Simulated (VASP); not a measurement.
A run of VASP 6.6.1 is set up as follows.

File INCAR:

```
  PREC = Accurate
  ENCUT = 500
  EDIFF = 1E-6
  ISMEAR = 0
  SIGMA = 0.1
  LREAL = F
  LASPH = T
  NELM = 120
  ALGO = Normal
  ISIF = 2
  LWAVE = F
  LCHARG = T
  GGA = PE
  LELF = T
  LVHAR = T
  NBANDS = 12
  GGA_COMPAT = F
```

File KPOINTS:

```
regular mesh
0
Gamma
  18 18 18
```

File POSCAR:

```
Ti
1.0
   -1.7037455531      1.7037455531      1.7037455531
    1.7037455531     -1.7037455531      1.7037455531
    1.7037455531      1.7037455531     -1.7037455531
Ti
1
Direct
    0.0000000000      0.0000000000      0.0000000000
```

Potentials or basis: VASP PAW PBE potentials, release 64 (Ti_sv).

The run is started by

```bash
$ cat potpaw_PBE.64/Ti_sv/POTCAR > POTCAR
$ mpirun -np 1 vasp_std > vasp.out
```

Predict the pressure.

-11.6 GPa.

Estimate the band gap on the k mesh.

zero (bands 6 and 7 overlap by 1.45 eV).

Caveat: the cell differs from its parent crystal (Zr replaced by Ti, lengths x 0.949, strained); the cell stands under tension.

Run time: the PBE single point behind this took 24 s of wall time on one MPI rank of Intel Xeon Platinum 8259CL (Skylake/Cascade Lake). The host was shared with other jobs, which can slow a run.
